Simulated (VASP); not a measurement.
A run of VASP 6.6.1 is set up as follows.

The input POSCAR:

```
TiAl2
1.0
    1.9867915778     -5.9691929361      0.0021354797
    2.0411216255      5.9869778689      0.0550771964
    0.0582589234      0.0176473848      4.1238670175
Ti Al
2 4
Direct
    0.6530810729      0.3572978994      0.0026407882
    0.3501598926      0.6465156491      0.0070038384
    0.0092213345      0.0099272757      0.0186379063
    0.8202782781      0.1715917735      0.5079580568
    0.1578646697      0.8280382120      0.5059967050
    0.4933251039      0.4923950543      0.4865820119
```

Contents of INCAR.step1:

```
SYSTEM = TiAl2
  PREC = Accurate
  ENCUT = 520
  ISMEAR = 0
  SIGMA = 0.1
  LREAL = .FALSE.
  LASPH = .TRUE.
  NELM = 60
  NBANDS = 27
  GGA = PE
  ALGO = Normal
  EDIFF = 1E-4
  LWAVE = .TRUE.
  LCHARG = .FALSE.
```

INCAR.step2

```
SYSTEM = TiAl2
  PREC = Accurate
  ENCUT = 520
  EDIFF = 1E-6
  ISMEAR = 0
  SIGMA = 0.1
  LREAL = .FALSE.
  LASPH = .TRUE.
  NELM = 60
  ALGO = Normal
  ISIF = 2
  LWAVE = .FALSE.
  LCHARG = .FALSE.
  METAGGA = R2SCAN
  LMIXTAU = .TRUE.
  NBANDS = 27
  ISTART = 1
```

File KPOINTS:

```
Automatic mesh
0
G
  4 4 2
  0 0 0
```

Potentials or basis: VASP PAW PBE potentials, release 64 (Ti_sv, Al).

Launch:

```sh
$ cat potpaw_PBE.64/Ti_sv/POTCAR potpaw_PBE.64/Al/POTCAR > POTCAR
$ cp INCAR.step1 INCAR
$ mpirun -np 1 vasp_std > vasp.out
$ cp INCAR.step2 INCAR
$ mpirun -np 1 vasp_std > vasp.out
```

Q: Estimate the band gap on the k mesh.

A: Zero (bands 18 and 19 overlap by 0.98 eV).

Q: What does it give for the pressure?

A: -4.3 GPa.

Forces on the atoms (eV/Å):
```
Ti  -0.153 -1.041 -0.043
Ti   0.105  1.349 -0.286
Al  -0.348  0.104 -0.441
Al   0.052  0.163 -0.077
Al   0.196 -0.801 -0.019
Al   0.149  0.226  0.865
```

Caveat: the k points lie up to 0.76 Å⁻¹ apart, too coarse for converged energies and pressures of a metal; the PAW data sets were made with another functional, which shifts forces and pressure a little.

Time and hardware: the r2SCAN single point behind this (6 atoms in its input) took 3.4 min of wall time on one MPI rank of Intel Xeon Platinum 8488C (Sapphire Rapids). The host was shared with other jobs, which can slow a run.
